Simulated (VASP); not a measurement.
## AgS: vibrations by perturbation theory with PBE

Crystal: AgS.

```
Ag S
1.0
     0.00000    2.64400    2.64400
     2.64400    0.00000    2.64400
     2.64400    2.64400    0.00000
Ag S
1 1
Direct
  0.00000 0.00000 0.00000
  0.50000 0.50000 0.50000
```

* Program: VASP 6.6.1
* Task: vibrations by perturbation theory
* Functional: PBE
* Potentials or basis: VASP PAW PBE potentials, release 64 (Ag, S)
* Cutoff: 520 eV
* k mesh: 18 × 18 × 18
* Occupations: fermi-dirac, width 0.15 eV
* Spin: no spin polarisation
* Dipole correction: no
* Further INCAR settings: ALGO = Normal; EDIFF = 1e-08; NBANDS = 16; IBRION = 8; NSW = 1

The highest phonon frequency at Γ, LO-TO splitting left out is 212 cm⁻¹.

Phonon frequencies in cm⁻¹ (negative: imaginary):
```csv
q point,frequencies
"(0.000, 0.000, 0.000)",0 0 0 212 212 212
```

Wall time 5.7 min on 1 thread of Intel(R) Xeon(R) 6975P-C (Granite Rapids), on a shared host, peak memory 0.66 GiB.
